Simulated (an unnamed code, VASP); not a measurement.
**InSe in VASP and in the unnamed code**

The input INCAR:

```
SYSTEM = InSe
PREC     = Accurate       ! precision mode
ENCUT    = 520            ! plane-wave cutoff, eV
EDIFF    = 1E-6           ! SCF threshold, eV
ISMEAR   = 0              ! smearing method
SIGMA    = 0.03           ! smearing width, eV
LREAL    = .FALSE.        ! projectors in reciprocal space
LASPH    = .TRUE.         ! aspherical terms in the spheres
NELM     = 80             ! most SCF steps
ALGO     = Normal         ! electronic algorithm
ISIF     = 2              ! what is computed and relaxed
LWAVE    = .FALSE.        ! write WAVECAR
LCHARG   = .FALSE.        ! write CHGCAR
GGA      = CA             ! functional
NBANDS   = 69             ! bands
```

Contents of KPOINTS:

```
Automatic mesh
0
G
  10 10 2
  0 0 0
```

The input POSCAR:

```
InSe
1.0
   -1.9999996503     -3.4641010095      0.0000000000
    1.9999996503     -3.4641010095      0.0000000000
    0.0000000000      0.0000000000     26.4500100000
In Se
6 6
Direct
    0.0000000000      0.0000000000      0.7331715668
    0.3333333333      0.3333333333      0.1043120692
    0.6666666667      0.6666666667      0.4187418180
    1.0000000000      1.0000000000      0.8390086202
    0.3333333333      0.3333333333      0.2101491226
    0.6666666667      0.6666666667      0.5245788714
    1.0000000000      1.0000000000      0.3704768515
    0.3333333333      0.3333333333      0.6849066003
    0.6666666667      0.6666666667      0.0560471027
    1.0000000000      1.0000000000      0.5728123949
    0.3333333333      0.3333333333      0.8872421437
    0.6666666667      0.6666666667      0.2583826461
```

Input for the unnamed code:

```yaml
crystal:
  lattice:
    - [-1.9999996503, -3.4641010095, 0.0]
    - [1.9999996503, -3.4641010095, 0.0]
    - [0.0, 0.0, 26.45001]
  atoms:
    - { symbol: In, position: [0.0, 0.0, 0.7331715668] }
    - { symbol: In, position: [0.3333333333, 0.3333333333, 0.1043120692] }
    - { symbol: In, position: [0.6666666667, 0.6666666667, 0.418741818] }
    - { symbol: In, position: [1.0, 1.0, 0.8390086202] }
    - { symbol: In, position: [0.3333333333, 0.3333333333, 0.2101491226] }
    - { symbol: In, position: [0.6666666667, 0.6666666667, 0.5245788714] }
    - { symbol: Se, position: [1.0, 1.0, 0.3704768515] }
    - { symbol: Se, position: [0.3333333333, 0.3333333333, 0.6849066003] }
    - { symbol: Se, position: [0.6666666667, 0.6666666667, 0.0560471027] }
    - { symbol: Se, position: [1.0, 1.0, 0.5728123949] }
    - { symbol: Se, position: [0.3333333333, 0.3333333333, 0.8872421437] }
    - { symbol: Se, position: [0.6666666667, 0.6666666667, 0.2583826461] }
basis:
  ecutwfc: 420
kpoints:
  mp_grid: { grid: [10, 10, 2] }
hamiltonian:
  xc: lda
scf:
  occupations: { method: gaussian, width: 0.03 }
output:
  forces: true
  stress: true
  eigenvalues: true
```

Alike in both runs: task single point; functional LDA; k mesh 10 × 10 × 2; occupations gaussian, width 0.03 eV; no spin polarisation.

|  | VASP | unnamed code |
| --- | --- | --- |
| version | VASP 6.6.1 | unnamed code |
| potentials or method | VASP PAW LDA potentials, release 64 (In_d, Se) | scalar-relativistic, plane waves, PAW |
| plane-wave cutoff (eV) | 520 | 420 |
| valence electrons in the cell | 114 | 174 |

The unnamed code gave:

| Property | Result |
| --- | --- |
| gap on the k mesh at the Fermi level (eV) | 0.51 |
| least direct gap on the mesh (eV) | 0.52 |
| pressure (GPa) | -1.5 |
| traceless stress, the component that is largest in VASP (GPa) | -0.46 |
| rms of the force components (eV/Å) | 0.071 |

Q: Which values does VASP return?

A: gap on the k mesh at the Fermi level (eV): 0.52; least direct gap on the mesh (eV): 0.53; pressure (GPa): -1.4; traceless stress, the component that is largest in VASP (GPa): -0.45; rms of the force components (eV/Å): 0.067.

LDA's correlation is that of Perdew and Zunger in VASP and of Perdew and Wang (1992) in the unnamed code. Atom by atom the forces differ by 0.012 eV/Å (rms over components). VASP's potentials hold 114 valence electrons a cell and the unnamed code's 174, so a difference there can come from the potentials and not from the codes.

How long it took:

- unnamed code: 45 s of wall time on 2 threads of an Intel Xeon Platinum 8259CL (Skylake/Cascade Lake), started by `dft run input.yaml --threads 2 --pin off --max-ram 5120MiB --backend cpu --events-out ev --progress --plain --runs-dir out`.

Each run was timed once on a shared host, so it is rough. A run may also have computed things that aren't shown. The unnamed code was a development build.
